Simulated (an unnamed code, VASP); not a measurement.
# PN: VASP beside the unnamed code

The input INCAR:

```
SYSTEM = PN
ALGO = Normal
EDIFF = 1E-6
ENCUT = 600
GGA = PE
GGA_COMPAT = .FALSE.
ISIF = 2
ISMEAR = 0
IVDW = 12
LASPH = .TRUE.
LCHARG = .FALSE.
LREAL = .FALSE.
LWAVE = .FALSE.
NBANDS = 12
NELM = 120
PREC = Accurate
SIGMA = 0.1
```

Contents of KPOINTS:

```
k-points
0
G
  20 20 20
  0 0 0
```

Contents of POSCAR:

```
PN
1.0
    2.6429868548      0.0000000000      0.0000000000
    0.0000000000      2.6429868548      0.0000000000
    0.0000000000      0.0000000000      2.6429868548
P N
1 1
Direct
    0.0000000000      0.0000000000      0.0000000000
    0.5000000000      0.5000000000      0.5000000000
```

Input for the unnamed code:

```yaml
crystal:
  lattice:
    - [2.6429868548, 0.0, 0.0]
    - [0.0, 2.6429868548, 0.0]
    - [0.0, 0.0, 2.6429868548]
  atoms:
    - { symbol: P, position: [0.0, 0.0, 0.0] }
    - { symbol: "N", position: [0.5, 0.5, 0.5] }
basis:
  ecutwfc: 420
  ecutrho_ratio: 9
kpoints:
  mp_grid: { grid: [20, 20, 20] }
hamiltonian:
  xc: pbe
  dispersion: d3bj
scf:
  occupations: { method: gaussian, width: 0.1 }
output:
  forces: true
  eigenvalues: true
  stress: true
```

Alike in both runs: task single point; functional PBE; dispersion D3(BJ); k mesh 20 × 20 × 20; occupations gaussian, width 0.1 eV; no spin polarisation.

|  | VASP | unnamed code |
| --- | --- | --- |
| version | VASP 6.6.1 | unnamed code |
| potentials or method | VASP PAW PBE potentials, release 64 (P, N) | scalar-relativistic, plane waves, PAW |
| plane-wave cutoff (eV) | 600 | 420 |
| valence electrons in the cell | 10 | 10 |

|  | VASP | unnamed code | unnamed code less VASP |
| --- | --- | --- | --- |
| gap on the k mesh at the Fermi level (eV) | none | none | - |
| pressure (GPa) | -0.4 | 0.0 | +0.44 |

A gap of «none» marks a metal or a gap that the smearing closes.

Cost of the runs:

|  | VASP | unnamed code |
| --- | --- | --- |
| wall time | not given | 5.4 s |
| run on | 1 core | 1 thread |
| processor | Intel Xeon 8259CL | Arm Neoverse N1 |
| launch command | `mpirun -np 1 vasp_std > vasp.out` | `dft run input.yaml --threads 1 --pin off --max-ram 2560MiB --backend cpu --events-out ev --progress --plain --runs-dir out` |

Each time is that of a single run on a host shared with other jobs, which can slow it. A run may also have computed things that aren't shown. The unnamed code was a development build.
